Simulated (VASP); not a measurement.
SnPb3S4, 8 atoms in the cell. Symmetry: Cmmm, No. 65, orthorhombic system. The conventional cell has a = 8.444 Å, b = 11.943 Å, c = 4.223 Å, α = 90.00°, β = 90.00°, γ = 90.00°. Within 3.9 Å of Sn (site symmetry mmm) lie 6 S at 2.95 Å. Within 3.9 Å of Pb (site symmetry 2/m) lie 6 S at 2.99 Å. Pb (site symmetry mmm) has 6 S at 3.02 Å within 4.0 Å. S (site symmetry 2mm) has 2 Sn at 2.95 Å and 4 Pb at 2.99 to 3.02 Å within 3.9 Å. S (site symmetry m2m) has 1 Sn at 2.95 Å and 5 Pb at 2.99 to 3.02 Å within 3.9 Å. 

```yaml
Program: VASP 6.6.1
Task: single point
Functional: PBE
Potentials_or_basis: VASP PAW PBE potentials, release 64 (Sn_d, Pb_d, S)
Cutoff: 520 eV
k_mesh: 6 × 4 × 4
Occupations: gaussian, width 0.2 eV
Spin: no spin polarisation
Dipole_correction: no
Further_INCAR_settings: ALGO = Normal; EDIFF = 1e-06; NBANDS = 50
```

Potentials or basis: VASP PAW PBE potentials, release 64 (Sn_d, Pb_d, S).

Launch:

```bash
$ cat potpaw_PBE.64/Sn_d/POTCAR potpaw_PBE.64/Pb_d/POTCAR potpaw_PBE.64/S/POTCAR > POTCAR
$ mpirun -np 1 vasp_std > vasp.out
```

Hardware: 1 thread of Intel(R) Xeon(R) 6975P-C (Granite Rapids), with other jobs on the host.

Estimate the wall time of this run.

It took 2.8 min on 1 thread of Intel(R) Xeon(R) 6975P-C (Granite Rapids) (shared host), peak memory 0.44 GiB. Counts: scf iterations 13, k points 28.
